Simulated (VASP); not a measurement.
# NbPO4 (F-43m) in VASP: further runs

Runs on NbPO4. Level: PBE. Tasks: single point.

Program: VASP 6.6.1. These are calculated values, not measurements. Logs are shortened: lines on timing, memory, paths and dates and some standing lists are left out, and cuts for length are marked.

## (1) The cell of the first run

It takes space group F-43m (No. 216, cubic). Conventional cell: a = 6.552 Å, b = 6.552 Å, c = 6.552 Å, α = 90.00°, β = 90.00°, γ = 90.00°. Nb (site symmetry -43m) has 4 O at 1.44 Å within 1.9 Å. P (site symmetry -43m) has 12 O at 2.71 Å and 6 Nb at 3.28 Å within 3.6 Å. O (site symmetry 3m) has 1 Nb at 1.44 Å within 1.9 Å.

The cell was built from a structure type or drawn by symmetry, and may not be a known phase.

## (2) Single point, PBE

INCAR reads:

```
ALGO = Normal ; EDIFF = 1E-6
ENCUT = 520 ; GGA = PE
ISIF = 2 ; ISMEAR = 0
LASPH = True ; LCHARG = True
LELF = True ; LREAL = False
LVHAR = True ; LWAVE = False
NBANDS = 30 ; NELM = 60
PREC = Accurate ; SIGMA = 0.1
```

KPOINTS reads:

```
k-points
0
Gamma
  4 4 4
```

POSCAR reads:

```
NbPO4
1.0
    0.0000000000      3.2758386400      3.2758386400
    3.2758386400      0.0000000000      3.2758386400
    3.2758386400      3.2758386400      0.0000000000
Nb P O
1 1 4
Direct
    0.0000000000      0.0000000000      0.0000000000
    0.5000000000      0.5000000000      0.5000000000
    0.6189999900      0.1270000000      0.1270000000
    0.1270000000      0.1270000000      0.1270000000
    0.1270000000      0.6189999900      0.1270000000
    0.1270000000      0.1270000000      0.6189999900
```

Potentials or basis: VASP PAW PBE potentials, release 64 (Nb_sv, P, O).

Started as:

```bash
$ cat potpaw_PBE.64/Nb_sv/POTCAR potpaw_PBE.64/P/POTCAR potpaw_PBE.64/O/POTCAR > POTCAR
$ mpirun -np 1 vasp_std > vasp.out
```

OUTCAR:

```text
EDIFF = 1E-6
   ENCUT = 520
   GGA = PE
   ISIF = 2
   ISMEAR = 0
   LASPH = True
   LREAL = False
   NELM = 60
   PREC = Accurate

 ion  position               nearest neighbor table
   1  0.000  0.000  0.000-   4 1.44   3 1.44   5 1.44   6 1.44
   2  0.500  0.500  0.500-
   3  0.619  0.127  0.127-   1 1.44
   4  0.127  0.127  0.127-   1 1.44
   5  0.127  0.619  0.127-   1 1.44
   6  0.127  0.127  0.619-   1 1.44

  LATTYP: Found a face centered cubic cell.
 ALAT       =     6.5516772800

  Lattice vectors:

 A1 = (   0.0000000000,   3.2758386400,   3.2758386400)
 A2 = (   3.2758386400,   0.0000000000,   3.2758386400)
 A3 = (   3.2758386400,   3.2758386400,   0.0000000000)

Analysis of symmetry for initial positions (statically):
=====================================================================
 Subroutine PRICEL returns:
 Original cell was already a primitive cell.

 Routine SETGRP: Setting up the symmetry group for a
 face centered cubic supercell.

 Subroutine GETGRP returns: Found 24 space group operations
 (whereof 24 operations were pure point group operations)
 out of a pool of 48 trial point group operations.

The static configuration has the point symmetry T_d .

Analysis of symmetry for dynamics (positions and initial velocities):
=====================================================================
 Subroutine PRICEL returns:
 Original cell was already a primitive cell.

 Routine SETGRP: Setting up the symmetry group for a
 face centered cubic supercell.

 Subroutine GETGRP returns: Found 24 space group operations
 (whereof 24 operations were pure point group operations)
 out of a pool of 48 trial point group operations.

The dynamic configuration has the point symmetry T_d .

 Subroutine INISYM returns: Found 24 space group operations
 (whereof 24 operations are pure point group operations),
 and found     1 'primitive' translations

----------------------------------------------------------------------------------------

                                     Primitive cell

  volume of cell :      70.3068

  direct lattice vectors                    reciprocal lattice vectors
     0.000000000  3.275838640  3.275838640    -0.152632671  0.152632671  0.152632671
     3.275838640  0.000000000  3.275838640     0.152632671 -0.152632671  0.152632671
     3.275838640  3.275838640  0.000000000     0.152632671  0.152632671 -0.152632671

  length of vectors
     4.632735433  4.632735433  4.632735433     0.264367540  0.264367540  0.264367540

  position of ions in fractional coordinates (direct lattice)
     0.000000000  0.000000000  0.000000000
     0.500000000  0.500000000  0.500000000
     0.618999990  0.127000000  0.127000000
     0.127000000  0.127000000  0.127000000
     0.127000000  0.618999990  0.127000000
     0.127000000  0.127000000  0.618999990

  ion indices of the primitive-cell ions
   primitive index   ion index
                 1           1
                 2           2
                 3           3
                 4           4
                 5           5
                 6           6

----------------------------------------------------------------------------------------

 KPOINTS: k-points

Automatic generation of k-mesh.
 Grid dimensions read from file:
 generate k-points for:    4    4    4

 Generating k-lattice:

  Cartesian coordinates                     Fractional coordinates (reciprocal lattice)
    -0.038158168  0.038158168  0.038158168     0.250000000  0.000000000  0.000000000
     0.038158168 -0.038158168  0.038158168     0.000000000  0.250000000  0.000000000
     0.038158168  0.038158168 -0.038158168     0.000000000  0.000000000  0.250000000

  Length of vectors
     0.066091885  0.066091885  0.066091885

  Shift w.r.t. Gamma in fractional coordinates (k-lattice)
     0.000000000  0.000000000  0.000000000

 Subroutine IBZKPT returns following result:
 ===========================================

 Found      8 irreducible k-points:

 Following reciprocal coordinates:
            Coordinates               Weight
  0.000000  0.000000  0.000000      1.000000
  0.250000  0.000000  0.000000      8.000000
  0.500000  0.000000  0.000000      4.000000
  0.250000  0.250000  0.000000      6.000000
  0.500000  0.250000  0.000000     24.000000
 -0.250000  0.250000  0.000000     12.000000
  0.500000  0.500000  0.000000      3.000000
 -0.250000  0.500000  0.250000      6.000000
   k-points           NKPTS =      8   k-points in BZ     NKDIM =      8   number of bands    NBANDS=     30
   number of dos      NEDOS =    301   number of ions     NIONS =      6
   total plane-waves  NPLWV =  46656
   dimension x,y,z NGX =    36 NGY =   36 NGZ =   36
   dimension x,y,z NGXF=    72 NGYF=   72 NGZF=   72
   ions per type =               1   1   4
   NGX,Y,Z   is equivalent  to a cutoff of  12.92, 12.92, 12.92 a.u.
   NGXF,Y,Z  is equivalent  to a cutoff of  25.84, 25.84, 25.84 a.u.
 SYSTEM =  unknown system
   PREC   = accura    normal or accurate (medium, high low for compatibility)
   ISTART =      0    job   : 0-new  1-cont  2-samecut
   ICHARG =      2    charge: 1-file 2-atom 10-const
   ISPIN  =      1    spin polarized calculation?
   LNONCOLLINEAR =      F non collinear calculations
   LSORBIT =      F    spin-orbit coupling
   LASPH  =      T    aspherical Exc in radial PAW
   ENCUT  =  520.0 eV  38.22 Ry    6.18 a.u.   8.61  8.61  8.61*2*pi/ulx,y,z
   NELM   =     60;   NELMIN=  2; NELMDL= -5     # of ELM steps
   EDIFF  = 0.1E-05   stopping-criterion for ELM
   LREAL  =      F    real-space projection
   EDIFFG = 0.1E-04   stopping-criterion for IOM
   NSW    =      0    number of steps for IOM
   IBRION =     -1    ionic relax: 0-MD 1-quasi-New 2-CG
   NFREE  =      0    steps in history (QN), initial steepest desc. (CG)
   ISIF   =      2    stress and relaxation
   ISYM   =      2    0-nonsym 1-usesym 2-fastsym
   POTIM  = 0.5000    time-step for ionic-motion
   TEBEG  =    0.0;   TEEND  =   0.0 temperature during run
   PSTRESS=    0.0 pullay stress
   NELECT =      42.0000    total number of electrons
   NUPDOWN=      -1.0000    fix difference up-down
   EMIN   =  10.00;   EMAX   =-10.00  energy-range for DOS
   EFERMI =   0.00;   METHOD = LEGACY
   ISMEAR =     0;   SIGMA  =   0.10  broadening in eV -4-tet -1-fermi 0-gaus
   EFERMI_NEDOS =   21; number of points for ismear=-14 and -15
   IALGO  =     38    algorithm
   IMIX   =      4    mixing-type and parameters
     AMIX     =   0.40;   BMIX     =  1.00
     AMIX_MAG =   1.60;   BMIX_MAG =  1.00
  volume/ion in A,a.u.               =      11.72        79.08
  Fermi-wavevector in a.u.,A,eV,Ry     =   1.378771  2.605499 25.864799  1.901009
  Thomas-Fermi vector in A             =   2.503802
   LORBIT       =      0    0 simple, 1 ext, 2 COOP (PROOUT), +10 PAW based schemes
   GGA     = PE    functional components
   LHFCALC =     F    Hartree Fock is set to
   AEXX    =    0.0000 exact exchange contribution
   IVDW    =     0    specifies the selected vdW correction
   LEPSILON=     F    determine dielectric tensor
   LRPA    =     F    only Hartree local field effects (RPA)
 non-spin polarized calculation
 Gauss-broadening in eV      SIGMA  =   0.10
  energy-cutoff  :      520.00
  volume of cell :       70.31
 maximum number of plane-waves:      1924
 NGX is ok and might be reduce to    36
   NGX = 17   NGY = 17   NGZ = 17

 number of electron      41.9999997 magnetization

 Free energy of the ion-electron system (eV)
  ---------------------------------------------------
  ext. energy  EPLUGINS =         0.00000000
  ---------------------------------------------------
  free energy    TOTEN  =       -14.52881473 eV

  energy without entropy =      -14.49941325  energy(sigma->0) =      -14.51411399

 E-fermi :   5.3439     XC(G=0): -10.5742

 val. band max:        5.3401605995   @ k =  -0.2500   0.5000   0.2500
 cond. band min:       5.6581652238   @ k =   0.5000   0.2500   0.0000
 fundamental gap:      0.3180046243
 Fermi energy:         5.3438667229

 k-point     1 :       0.0000    0.0000    0.0000
  band No.  band energies     occupation
      1     -48.9819      2.00000
      2     -28.1263      2.00000
      3     -28.1263      2.00000
      4     -28.1263      2.00000
      5     -13.1631      2.00000
      6     -10.4383      2.00000
[... 22 lines left out ...]
     29      15.2203      0.00000
     30      15.2203      0.00000

 k-point     2 :       0.2500    0.0000    0.0000
  band No.  band energies     occupation
      1     -48.9815      2.00000
      2     -28.1441      2.00000
      3     -28.1284      2.00000
      4     -28.1284      2.00000
      5     -12.8066      2.00000
      6     -10.5822      2.00000
[... 22 lines left out ...]
     29      15.2070      0.00000
     30      15.2070      0.00000

 k-point     3 :       0.5000    0.0000    0.0000
  band No.  band energies     occupation
      1     -48.9810      2.00000
      2     -28.1621      2.00000
      3     -28.1307      2.00000
      4     -28.1307      2.00000
      5     -12.3514      2.00000
      6     -10.7982      2.00000
[... 22 lines left out ...]
     29      15.3274      0.00000
     30      15.9379      0.00000

 k-point     4 :       0.2500    0.2500    0.0000
  band No.  band energies     occupation
      1     -48.9814      2.00000
      2     -28.1458      2.00000
      3     -28.1316      2.00000
      4     -28.1316      2.00000
      5     -12.6674      2.00000
      6     -10.7371      2.00000
[... 22 lines left out ...]
     29      15.0219      0.00000
     30      15.0708      0.00000

 k-point     5 :       0.5000    0.2500    0.0000
  band No.  band energies     occupation
      1     -48.9809      2.00000
      2     -28.1607      2.00000
      3     -28.1366      2.00000
      4     -28.1337      2.00000
      5     -12.1113      2.00000
      6     -11.0880      2.00000
[... 22 lines left out ...]
     29      15.4567      0.00000
     30      15.5253      0.00000

 k-point     6 :      -0.2500    0.2500    0.0000
  band No.  band energies     occupation
      1     -48.9810      2.00000
      2     -28.1563      2.00000
      3     -28.1363      2.00000
      4     -28.1308      2.00000
      5     -12.3348      2.00000
      6     -10.8963      2.00000
[... 22 lines left out ...]
     29      15.0915      0.00000
     30      15.6247      0.00000

 k-point     7 :       0.5000    0.5000    0.0000
  band No.  band energies     occupation
      1     -48.9806      2.00000
      2     -28.1645      2.00000
      3     -28.1366      2.00000
      4     -28.1366      2.00000
      5     -11.6066      2.00000
      6     -11.5884      2.00000
[... 22 lines left out ...]
     29      15.2933      0.00000
     30      15.8802      0.00000

 k-point     8 :      -0.2500    0.5000    0.2500
  band No.  band energies     occupation
      1     -48.9807      2.00000
      2     -28.1629      2.00000
      3     -28.1388      2.00000
      4     -28.1369      2.00000
      5     -11.5821      2.00000
      6     -11.5793      2.00000
[... 22 lines left out ...]
     29      15.8426      0.00000
     30      16.0903      0.00000

------------------------ aborting loop because EDIFF is reached ----------------------------------------

  FORCE on cell =-STRESS in cart. coord.  units (eV):
  Direction    XX          YY          ZZ          XY          YZ          ZX
  --------------------------------------------------------------------------------------
  -------------------------------------------------------------------------------------
  Total       74.0005258     74.0005258     74.0005258      0.0000000      0.0000000      0.0000000
  in kB     1686.3506651   1686.3506651   1686.3506651      0.0000000      0.0000000      0.0000000
  external PRESSURE =    1686.3506651 kB  Pullay stress =       0.0000000 kB

 VOLUME and BASIS-vectors are now :
 -----------------------------------------------------------------------------
  energy-cutoff  :      520.00
  volume of cell :       70.31
      direct lattice vectors                 reciprocal lattice vectors
     0.000000000  3.275838640  3.275838640    -0.152632671  0.152632671  0.152632671
     3.275838640  0.000000000  3.275838640     0.152632671 -0.152632671  0.152632671
     3.275838640  3.275838640  0.000000000     0.152632671  0.152632671 -0.152632671

 POSITION                                       TOTAL-FORCE (eV/Angst)
 -----------------------------------------------------------------------------------
      0.00000      0.00000      0.00000         0.000000      0.000000      0.000000
      3.27584      3.27584      3.27584         0.000000      0.000000      0.000000
      0.83206      2.44378      2.44378        19.871584    -19.871584    -19.871584
      0.83206      0.83206      0.83206        19.871584     19.871584     19.871584
      2.44378      0.83206      2.44378       -19.871584     19.871584    -19.871584
      2.44378      2.44378      0.83206       -19.871584    -19.871584     19.871584
 -----------------------------------------------------------------------------------
    total drift:                                0.000083      0.000083      0.000083

  FREE ENERGIE OF THE ION-ELECTRON SYSTEM (eV)
  ---------------------------------------------------
  free  energy   TOTEN  =       -14.5288147310 eV

  energy  without entropy=      -14.4994132484  energy(sigma->0) =      -14.51411399
```

Run time: 38 s. Hardware: 1 thread of Intel Xeon Platinum 8488C (Sapphire Rapids), shared host; peak memory 0.2 GiB.

Results:

| Quantity | Value |
| --- | --- |
| Free energy | -14.5288 eV |
| Pressure | 168.6 GPa |
| Largest force | 34.419 eV/Å |
| Band gap on the k mesh | zero (bands 21 and 22 overlap by 0.58 eV) |

Forces in eV/Å, atoms in the order of the input:
```
Nb    0.000   0.000   0.000
P     0.000   0.000   0.000
O    19.872 -19.872 -19.872
O    19.872  19.872  19.872
O   -19.872  19.872 -19.872
O   -19.872 -19.872  19.872
```

Caveat: the k points lie up to 0.42 Å⁻¹ apart, too coarse for converged energies and pressures of a metal; atoms lie so close that the PAW spheres overlap strongly, which falsifies energies and pressures; forces of over 1 eV/Å act on the atoms, so gaps and moduli don't describe the material at rest.

(Part 1 of 2 ends here.)
